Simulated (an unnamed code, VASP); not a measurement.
# Ge: VASP beside the unnamed code

INCAR

```
ALGO = Normal
EDIFF = 1E-6
ENCUT = 500
GGA = PS
GGA_COMPAT = False
ISIF = 2
ISMEAR = 0
LASPH = True
LCHARG = True
LELF = True
LREAL = False
LVHAR = True
LWAVE = False
NBANDS = 21
NELM = 120
PREC = Accurate
SIGMA = 0.1
```

The input KPOINTS:

```
k-points
0
Gamma
  6 6 6
```

Contents of POSCAR:

```
Ge
1.0
    0.0000000000      2.8400000000      2.8400000000
    2.8400000000      0.0000000000      2.8400000000
    2.8400000000      2.8400000000      0.0000000000
Ge
2
Direct
    0.0000000000      0.0000000000      0.0000000000
    0.2500000000      0.2500000000      0.2500000000
```

Input for the unnamed code:

```yaml
crystal:
  lattice:
    - [0.0, 2.84, 2.84]
    - [2.84, 0.0, 2.84]
    - [2.84, 2.84, 0.0]
  atoms:
    - { symbol: Ge, position: [0.0, 0.0, 0.0] }
    - { symbol: Ge, position: [0.25, 0.25, 0.25] }
basis:
  ecutwfc: 420
kpoints:
  mp_grid: { grid: [6, 6, 6] }
hamiltonian:
  xc: pbesol
  pseudopotentials: { kind: paw, paw: { folder: soft_1 } }
scf:
  occupations: { method: gaussian, width: 0.1 }
output:
  forces: true
  stress: true
  eigenvalues: true
```

Alike in both runs: task single point; functional PBEsol; k mesh 6 × 6 × 6; occupations gaussian, width 0.1 eV; no spin polarisation.

```csv
,VASP,unnamed code
version,VASP 6.6.1,unnamed code
potentials or method,"VASP PAW PBE potentials, release 64 (Ge_d)","scalar-relativistic, plane waves, PAW"
plane-wave cutoff (eV),500,420
valence electrons in the cell,28,28
```

VASP gave:

* gap on the k mesh at the Fermi level (eV): none
* pressure (GPa): -0.2

**Question.** What did the unnamed code give for the same quantities?

**Answer.** gap on the k mesh at the Fermi level (eV): none; pressure (GPa): 0.0.

VASP's potentials were made for PBE, not for PBEsol, and the unnamed code warns of the same on its side. A gap of «none» marks a metal or a gap that the smearing closes.

Run times:

- unnamed code: 0.57 s of wall time on 2 threads of an AMD EPYC 7R13 (Zen 3), started by `dft run input.yaml --threads 2 --pin off --max-ram 32768MiB --backend cpu --events-out ev --progress --plain --runs-dir out`.

Each run was timed once on a shared host, so it is rough. A run may also have computed things that aren't shown. The unnamed code was a development build.
